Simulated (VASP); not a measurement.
Wanted: the native input for a VASP 6.6.1 run.

```yaml
Task: single point
Functional: PBE
Potentials_or_basis: VASP PAW PBE potentials, release 64 (Zr_sv, O)
Cutoff: 600 eV
k_mesh: 1 × 1 × 1, shifted
Occupations: gaussian, width 0.01 eV
Spin: no spin polarisation
Dipole_correction: no
Further_INCAR_settings: ALGO = Normal; EDIFF = 1e-06; NBANDS = 19
```

The structure of ZrO2 lies in POSCAR:

```
ZrO2
1.0
    0.0000000000      2.5188515200      2.5188515200
    2.5188515200      0.0000000000      2.5188515200
    2.5188515200      2.5188515200      0.0000000000
Zr O
1 2
Direct
    0.0000000000      0.0000000000      0.0000000000
    0.2650000000      0.2500000000      0.2400000000
    0.7500000000      0.7700000000      0.7450000000
```

The input as run:

INCAR

```
  ALGO = Normal
  EDIFF = 1E-6
  ENCUT = 600
  GGA = PE
  GGA_COMPAT = False
  ISIF = 2
  ISMEAR = 0
  LASPH = True
  LCHARG = False
  LREAL = False
  LWAVE = False
  NBANDS = 19
  NELM = 120
  PREC = Accurate
  SIGMA = 0.01
```

KPOINTS

```
Automatic mesh
0
Gamma
  1 1 1
  0.5 0.5 0.5
```

Potentials or basis: VASP PAW PBE potentials, release 64 (Zr_sv, O).

Command:

```bash
$ cat potpaw_PBE.64/Zr_sv/POTCAR potpaw_PBE.64/O/POTCAR > POTCAR
$ mpirun -np 1 vasp_std > vasp.out
```

It gave:

```json
{
  "Pressure": "14.5 GPa",
  "Largest force": "0.958 eV/Å",
  "Band gap on the k mesh": "5.33 eV, indirect (least direct gap 5.36 eV)"
}
```

Caveat: the k points lie up to 2.16 Å⁻¹ apart.

Run time: 7.9 s on 1 thread of Intel Xeon 6975P-C (shared host), peak memory 0.15 GiB.
